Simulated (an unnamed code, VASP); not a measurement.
**TiAl3 in VASP and in the unnamed code**

```
Ti Al
1.0
     3.94834    0.00000    0.00000
     0.00000    3.94834    0.00000
     0.00000    0.00000    3.94834
Ti Al
1 3
Direct
  0.09118 0.00000 0.00000
  0.50000 0.50000 0.00000
  0.50000 0.00000 0.50000
  0.00000 0.50000 0.50000
```

Alike in both runs: task single point; functional PBEsol; k mesh 12 × 12 × 12; occupations gaussian, width 0.15 eV; no spin polarisation.

|  | VASP | unnamed code |
| --- | --- | --- |
| version | VASP 6.6.1 | unnamed code |
| potentials or method | VASP PAW PBE potentials, release 64 (Ti_sv, Al) | scalar-relativistic, plane waves, PAW |
| plane-wave cutoff (eV) | 520 | 420 |
| valence electrons in the cell | 21 | 21 |

The unnamed code gave:

* gap on the k mesh at the Fermi level (eV): none
* pressure (GPa): 4.3
* traceless stress, the component that is largest in VASP (GPa): 0.91
* rms of the force components (eV/Å): 1.167

Task: Estimate VASP's values.

Result: gap on the k mesh at the Fermi level (eV): none; pressure (GPa): 4.3; traceless stress, the component that is largest in VASP (GPa): 0.90; rms of the force components (eV/Å): 1.171.

VASP's potentials were made for PBE, not for PBEsol. Atom by atom the forces differ by 0.004 eV/Å (rms over components). A gap of «none» marks a metal or a gap that the smearing closes.

How long it took:

|  | VASP | unnamed code |
| --- | --- | --- |
| wall time | not given | 7.8 s |
| run on | 1 core | 1 thread |
| processor | Intel Xeon Platinum 8124M (Skylake/Cascade Lake) | Intel Xeon 6975P-C (Granite Rapids) |
| launch command | `mpirun -np 1 vasp_std > vasp.out` | `dft run input.yaml --threads 1 --pin off --max-ram 2560MiB --backend cpu --events-out ev --progress --plain --runs-dir out` |

Each time is that of a single run on a shared host, so it is rough. A run may also have computed things that aren't shown. The unnamed code was a development build. These times show the scale of the cost.
